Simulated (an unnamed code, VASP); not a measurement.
CdSe: VASP beside the unnamed code

File INCAR:

```
SYSTEM = CdSe
ALGO     = Normal         ! electronic algorithm
EDIFF    = 1E-6           ! SCF threshold, eV
ENCUT    = 500            ! plane-wave cutoff, eV
GGA      = PE             ! functional
GGA_COMPAT= .False.      
ISIF     = 2              ! what is computed and relaxed
ISMEAR   = 0              ! smearing method
LASPH    = .True.         ! aspherical terms in the spheres
LCHARG   = .False.        ! write CHGCAR
LREAL    = .False.        ! projectors in reciprocal space
LWAVE    = .False.        ! write WAVECAR
NBANDS   = 26             ! bands
NELM     = 120            ! most SCF steps
PREC     = Accurate       ! precision mode
SIGMA    = 0.05           ! smearing width, eV
```

KPOINTS

```
k-points
0
Gamma
  9 9 4
  0 0 0
```

Contents of POSCAR:

```
CdSe
1.0
    4.2984999142      0.0000000000      0.0000000000
   -2.1492499571      3.7226101239      0.0000000000
    0.0000000000      0.0000000000      7.0152000000
Cd Se
2 2
Direct
    0.6666666667      0.3333333333      0.0000000000
    0.3333333333      0.6666666667      0.5000000000
    0.6666666667      0.3333333333      0.3785636903
    0.3333333333      0.6666666667      0.8785636903
```

Input for the unnamed code:

```yaml
crystal:
  lattice:
    - [4.2984999142, 0.0, 0.0]
    - [-2.1492499571, 3.7226101239, 0.0]
    - [0.0, 0.0, 7.0152]
  atoms:
    - { symbol: Cd, position: [0.6666666667, 0.3333333333, 0.0] }
    - { symbol: Cd, position: [0.3333333333, 0.6666666667, 0.5] }
    - { symbol: Se, position: [0.6666666667, 0.3333333333, 0.3785636903] }
    - { symbol: Se, position: [0.3333333333, 0.6666666667, 0.8785636903] }
basis:
  ecutwfc: 420
kpoints:
  mp_grid: { grid: [9, 9, 4] }
hamiltonian:
  xc: pbe
scf:
  occupations: { method: gaussian, width: 0.05 }
output:
  forces: true
  stress: true
  eigenvalues: true
```

Change from the starting cell: all Se atoms moved +0.025 Å, as atom 3 along Cartesian [0 0 1].

Alike in both runs: task single point; functional PBE; k mesh 9 × 9 × 4; occupations gaussian, width 0.05 eV; no spin polarisation.

|  | VASP | unnamed code |
| --- | --- | --- |
| version | VASP 6.6.1 | unnamed code |
| potentials or method | VASP PAW PBE potentials, release 64 (Cd, Se) | scalar-relativistic, plane waves, PAW |
| plane-wave cutoff (eV) | 500 | 420 |
| valence electrons in the cell | 36 | 72 |

```tsv
	VASP	unnamed code	unnamed code less VASP
gap on the k mesh at the Fermi level (eV)	0.68	0.68	0.000
least direct gap on the mesh (eV)	0.68	0.68	0.000
pressure (GPa)	3.3	3.0	-0.32
traceless stress, the component that is largest in VASP (GPa)	-0.44	-0.42	+0.016
rms of the force components (eV/Å)	0.058	0.056	-0.0023
```

Atom by atom the forces differ by 0.002 eV/Å (rms over components). VASP's potentials hold 36 valence electrons a cell and the unnamed code's 72, so a difference there can come from the potentials and not from the codes.

How long it took:

|  | VASP | unnamed code |
| --- | --- | --- |
| wall time | not given | 10 s |
| run on | 1 core | 1 thread |
| processor | Intel Xeon 8259CL | not recorded |
| launch command | `mpirun -np 1 vasp_std > vasp.out` | `dft run input.yaml --threads 1 --pin off --max-ram 1228MiB --backend cpu --events-out ev --progress --plain --runs-dir out` |

Each time is that of a single run on a host shared with other jobs, which can slow it. A time includes anything else that the run computed. The unnamed code was a development build. These times show the scale of the cost.
